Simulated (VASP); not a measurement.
A run of VASP 6.6.1:

File INCAR:

```
SYSTEM = YN
PREC     = Accurate       ! precision mode
ENCUT    = 1330           ! plane-wave cutoff, eV
EDIFF    = 1E-6           ! SCF threshold, eV
ISMEAR   = 0              ! smearing method
SIGMA    = 0.01           ! smearing width, eV
LREAL    = .FALSE.        ! projectors in reciprocal space
LASPH    = .TRUE.         ! aspherical terms in the spheres
NELM     = 200            ! most SCF steps
ALGO     = Normal         ! electronic algorithm
ISIF     = 2              ! what is computed and relaxed
LWAVE    = .FALSE.        ! write WAVECAR
LCHARG   = .TRUE.         ! write CHGCAR
LMAXMIX  = 4              ! l up to which the mixer works
LDAU     = .TRUE.         ! DFT+U
LDAUTYPE = 1            
LDAUL    = 2 -1           ! shell
LDAUU    = 6 0            ! U, eV
LDAUJ    = 0.32 0       
LDAUPRINT= 1            
GGA      = PE             ! functional
LELF     = .TRUE.         ! ELF
LVHAR    = .TRUE.       
NBANDS   = 15             ! bands
GGA_COMPAT= .FALSE.
```

KPOINTS

```
Automatic mesh
0
G
  2 2 2
  0 0 0
```

Contents of POSCAR:

```
YN
1.0
    0.0000000000      2.6479930000      2.6479930000
    2.6479930000      0.0000000000      2.6479930000
    2.6479930000      2.6479930000      0.0000000000
Y N
1 1
Direct
    0.0000000000      0.0000000000      0.0000000000
    0.7500000000      0.7500000000      0.7500000000
```

Potentials or basis: VASP PAW PBE potentials, release 64 (Y_sv, N_h).

Command:

```console
$ cat potpaw_PBE.64/Y_sv/POTCAR potpaw_PBE.64/N_h/POTCAR > POTCAR
$ mpirun -np 1 vasp_std > vasp.out
```

Hardware: 1 thread of AMD EPYC 7571, with other jobs on the host.

Task: How long does it take, and how much memory?

Result: Wall time 73 s on 1 thread of AMD EPYC 7571, with other jobs on the host, peak memory 0.34 GiB. Counts: scf iterations 14, k points 3.
